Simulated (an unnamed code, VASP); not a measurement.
## Two plane-wave programs on Al3Ni2

```
CELL_PARAMETERS angstrom
4.00304 0.00000 0.00000
-2.00152 3.46673 0.00000
0.00000 0.00000 4.85917
ATOMIC_POSITIONS crystal
Al 0.00000 0.00000 0.00000
Al 0.33333 0.66667 0.64775
Al 0.66667 0.33333 0.35225
Ni 0.33333 0.66667 0.14553
Ni 0.66667 0.33333 0.85447
```

Alike in both runs: functional PBEsol; k mesh 12 × 12 × 8; occupations gaussian, width 0.1 eV; no spin polarisation.

The unnamed code relaxed the structure, and its values are those at the end. VASP's run is a single point on that final structure, the one shown.

|  | VASP | unnamed code |
| --- | --- | --- |
| version | VASP 6.6.1 | unnamed code |
| potentials or method | VASP PAW PBE potentials, release 64 (Al, Ni) | scalar-relativistic, plane waves, PAW |
| plane-wave cutoff (eV) | 520 | 420 |
| valence electrons in the cell | 29 | 45 |

|  | VASP | unnamed code | unnamed code less VASP |
| --- | --- | --- | --- |
| gap on the k mesh at the Fermi level (eV) | none | none | - |
| pressure (GPa) | 0.2 | 0.0 | -0.21 |
| rms of the force components (eV/Å) | 0.005 | 0.001 | -0.0043 |

VASP's potentials were made for PBE, not for PBEsol. A gap of «none» marks a metal or a gap that the smearing closes. VASP's potentials hold 29 valence electrons a cell and the unnamed code's 45, so a difference there can come from the potentials and not from the codes.

Run times:

- unnamed code: 64 s of wall time on 1 thread of an Arm Neoverse V1, started by `dft run input.yaml --threads 1 --pin off --max-ram 2560MiB --backend cpu --events-out ev --progress --plain --runs-dir out`.

Each time is that of a single run on a shared host, so it is rough. The unnamed code's time covers its whole relaxation, of 4 steps. The unnamed code was a development build.
